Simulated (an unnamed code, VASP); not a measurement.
TaN: VASP beside the unnamed code

The input INCAR:

```
PREC = Accurate
ENCUT = 700
EDIFF = 1E-6
ISMEAR = 0
SIGMA = 0.15
LREAL = F
LASPH = T
NELM = 120
ALGO = Normal
ISIF = 2
LWAVE = F
LCHARG = F
GGA = CA
NBANDS = 16
GGA_COMPAT = F
```

Contents of KPOINTS:

```
regular mesh
0
Gamma
  18 18 18
```

File POSCAR:

```
TaN
1.0
    0.0000000000      2.1738356505      2.1738356505
    2.1738356505      0.0000000000      2.1738356505
    2.1738356505      2.1738356505      0.0000000000
Ta N
1 1
Direct
    0.4978278253      0.5043443495      0.5021721747
    0.0280609990     -0.0561219980     -0.0280609990
```

Input for the unnamed code:

```yaml
crystal:
  lattice:
    - [0.0, 2.1738356505, 2.1738356505]
    - [2.1738356505, 0.0, 2.1738356505]
    - [2.1738356505, 2.1738356505, 0.0]
  atoms:
    - { symbol: Ta, position: [0.4978278253, 0.5043443495, 0.5021721747] }
    - { symbol: "N", position: [0.028060999, -0.056121998, -0.028060999] }
basis:
  ecutwfc: 520.0
kpoints:
  mp_grid: { grid: [18, 18, 18] }
hamiltonian:
  xc: lda
  pseudopotentials: { kind: paw, paw: { folder: soft_1 } }
scf:
  occupations: { method: gaussian, width: 0.15 }
output:
  forces: true
  stress: true
  eigenvalues: true
```

Change from the starting cell: mode 4 frozen in at -0.183 Å and mode 6 at -0.061 Å (largest displacements).

Alike in both runs: task single point; functional LDA; k mesh 18 × 18 × 18; occupations gaussian, width 0.15 eV; no spin polarisation.

|  | VASP | unnamed code |
| --- | --- | --- |
| version | VASP 6.6.1 | unnamed code |
| potentials or method | VASP PAW LDA potentials, release 64 (Ta_sv_GW, N) | scalar-relativistic, plane waves, PAW |
| plane-wave cutoff (eV) | 700 | 520 |
| valence electrons in the cell | 18 | 18 |

```tsv
	VASP	unnamed code	unnamed code less VASP
gap on the k mesh at the Fermi level (eV)	none	none	-
pressure (GPa)	9.5	8.1	-1.39
traceless stress, the component that is largest in VASP (GPa)	13.85	13.65	-0.205
rms of the force components (eV/Å)	1.374	1.351	-0.0234
```

The unnamed code warns that its potentials were made for another functional, while VASP's fit it. LDA's correlation is that of Perdew and Zunger in VASP and of Perdew and Wang (1992) in the unnamed code. Atom by atom the forces differ by 0.023 eV/Å (rms over components). A gap of «none» marks a metal or a gap that the smearing closes.

Spin-orbit coupling is off throughout.

Time and hardware:

|  | VASP | unnamed code |
| --- | --- | --- |
| wall time | not given | 32 s |
| run on | 1 core | 1 thread |
| processor | Intel Xeon Platinum 8488C (Sapphire Rapids) | AMD EPYC 7R43 (Zen 3) |
| launch command | `mpirun -np 1 vasp_std > vasp.out` | `dft run input.yaml --threads 1 --pin off --max-ram 2048MiB --backend cpu --events-out ev --progress --plain --runs-dir out` |

Each run was timed once on a shared host, so it is rough. A time includes anything else that the run computed. The unnamed code was a development build. These times show the scale of the cost.
